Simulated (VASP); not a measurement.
Crystal: Ga2GeO2.

```
Ga Ge O
1.0
     5.59712    0.00000    0.00000
     0.00000    5.59712    0.00000
     0.00000    0.00000    4.59031
Ga Ge O
4 2 4
Direct
  0.50000 0.23213 0.00000
  0.50000 0.76787 0.00000
  0.76787 0.50000 0.50000
  0.23213 0.50000 0.50000
  0.00000 0.00000 0.75000
  0.00000 0.00000 0.25000
  0.26843 0.50000 0.00000
  0.73157 0.50000 0.00000
  0.50000 0.26843 0.50000
  0.50000 0.73157 0.50000
```

The cell was generated, and may not be a known phase.

- Program: VASP 6.6.1
- Task: relaxation of cell and atoms
- Functional: PBE
- Potentials or basis: VASP PAW PBE potentials, release 64 (Ga_d, Ge_d, O)
- Cutoff: 600 eV
- k mesh: 4 × 4 × 4
- Occupations: gaussian, width 0.1 eV
- Spin: no spin polarisation

At the start: pressure -0.9 GPa; volume 14.38 Å³/atom.

Q: Where does the relaxation end?

A: Over 6 steps the energy falls by 9.8 meV/atom and the volume is 14.27 Å³/atom (-0.7 %); space group P4_2/mmc (No. 131, to 0.1 Å) before and after.

The path:
| step | energy change (eV) | largest force (eV/Å) | pressure (GPa) | volume (Å³) |
| --- | --- | --- | --- | --- |
| 1 | 0.0000 | 0.0990 | -0.90 | 143.80 |
| 2 | -0.0737 | 0.1067 | 0.01 | 142.09 |
| 3 | -0.0842 | 0.1698 | 0.67 | 141.27 |
| 4 | -0.0940 | 0.1371 | -0.05 | 142.38 |
| 5 | -0.0944 | 0.1273 | -0.26 | 142.67 |
| 6 | -0.0977 | 0.0376 | 0.29 | 142.73 |

Final structure:
```yaml
crystal:
  lattice:
    - [5.67739, 0.00000, 0.00000]
    - [0.00000, 5.67739, 0.00000]
    - [0.00000, 0.00000, 4.42804]
  atoms:
    - { symbol: Ga, position: [0.50000, 0.22987, 0.00000] }
    - { symbol: Ga, position: [0.50000, 0.77013, 0.00000] }
    - { symbol: Ga, position: [0.77013, 0.50000, 0.50000] }
    - { symbol: Ga, position: [0.22987, 0.50000, 0.50000] }
    - { symbol: Ge, position: [0.00000, 0.00000, 0.75000] }
    - { symbol: Ge, position: [0.00000, 0.00000, 0.25000] }
    - { symbol: O, position: [0.27127, 0.50000, 0.00000] }
    - { symbol: O, position: [0.72873, 0.50000, 0.00000] }
    - { symbol: O, position: [0.50000, 0.27127, 0.50000] }
    - { symbol: O, position: [0.50000, 0.72873, 0.50000] }
```

Cost: the PBE cell relaxation behind this (10 atoms in its input) took 34 min of wall time on one MPI rank of Intel Xeon 8259CL. The command was `mpirun -np 1 vasp_std > vasp.out`. The host was shared with other jobs.
